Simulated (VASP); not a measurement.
## B: relaxation of cell and atoms with PBE

B:

```
B
1.0
     3.32228    0.00000    0.00000
     0.00000    3.32228    0.00000
     0.00000    0.00000    4.28496
B
5
Direct
  0.00000 0.25074 0.65706
  0.25074 0.00000 0.34294
  0.74926 0.00000 0.34294
  0.00000 0.74926 0.65706
  0.00000 0.00000 0.00000
```

The cell was generated, and may not be a known phase.

* Program: VASP 6.6.1
* Task: relaxation of cell and atoms
* Functional: PBE
* Potentials or basis: VASP PAW PBE potentials, release 64 (B)
* Cutoff: 500 eV
* k mesh: 6 × 6 × 4
* Occupations: gaussian, width 0.1 eV
* Spin: no spin polarisation
* Dipole correction: no
* Further INCAR settings: ALGO = Normal; EDIFF = 1e-07; IBRION = 2; EDIFFG = -0.04; NSW = 90; ISIF = 3

```yaml
Relaxed_volume: 9.45 Å³/atom
Relaxed_cell: a = 3.312 Å, b = 3.312 Å, c = 4.309 Å, α = 90.00°, β = 90.00°, γ = 90.00°
Space_group_after_relaxing_to_0.1_Å: P-4m2 (No. 115)
Energy_gained_by_relaxing: 1.5 meV/atom
Ionic_steps: 5
Pressure_after_relaxing: -0.3 GPa
Largest_force_after_relaxing: 0.020 eV/Å
Band_gap_on_the_k_mesh: zero (an odd number of electrons rules out a gap without spin polarisation)
```

Forces on the atoms (eV/Å):
```
B    0.000  0.020  0.003
B    0.020  0.000 -0.003
B   -0.020  0.000 -0.003
B    0.000 -0.020  0.003
B    0.000  0.000  0.000
```

The path:
```tsv
step	energy change (eV)	largest force (eV/Å)	pressure (GPa)	volume (Å³)
1	0.0000	0.2319	0.23	47.30
2	-0.0058	0.1926	-0.89	47.38
3	-0.0064	0.1400	-0.64	47.36
4	-0.0059	0.2158	0.14	47.14
5	-0.0074	0.0200	-0.30	47.26
```

Final structure:
```cif
data_structure
_symmetry_space_group_name_H-M 'P 1'
_symmetry_Int_Tables_number 1
_cell_length_a 3.3120
_cell_length_b 3.3120
_cell_length_c 4.3087
_cell_angle_alpha 90.000
_cell_angle_beta 90.000
_cell_angle_gamma 90.000
_cell_volume 47.26
loop_
_atom_site_label
_atom_site_type_symbol
_atom_site_fract_x
_atom_site_fract_y
_atom_site_fract_z
_atom_site_occupancy
B1 B 0.00000 0.25061 0.65950 1
B2 B 0.25061 0.00000 0.34050 1
B3 B 0.74939 0.00000 0.34050 1
B4 B 0.00000 0.74939 0.65950 1
B5 B 0.00000 0.00000 0.00000 1
```

Levels at points of the mesh, in eV from the Fermi level:
```tsv
k point	band 5	band 6	band 7	band 8	band 9	band 10
(0.00, 0.00, 0.00)	-4.67	-3.32	-3.32	0.94	0.94	5.71
(0.50, 0.00, 0.00)	-4.77	-3.29	-1.74	-1.15	1.39	1.53
(0.50, 0.50, 0.00)	-6.21	-3.08	-2.29	-2.29	0.08	0.08
(0.00, 0.00, 0.50)	-4.57	-3.00	-3.00	-0.07	-0.07	4.30
(0.50, 0.00, 0.50)	-4.77	-4.00	-1.47	0.79	1.67	3.48
(0.50, 0.50, 0.50)	-4.85	-4.85	-3.22	-2.55	1.56	5.11
```

Wall time 28 s on 1 thread of Intel Xeon 8481C (shared host), peak memory 0.15 GiB.

Caveat: the k points lie up to 0.36 Å⁻¹ apart in the final cell, too coarse for converged energies and pressures of a metal; an odd number of electrons without spin polarisation forces a metal; a magnetic or distorted state may lie lower.
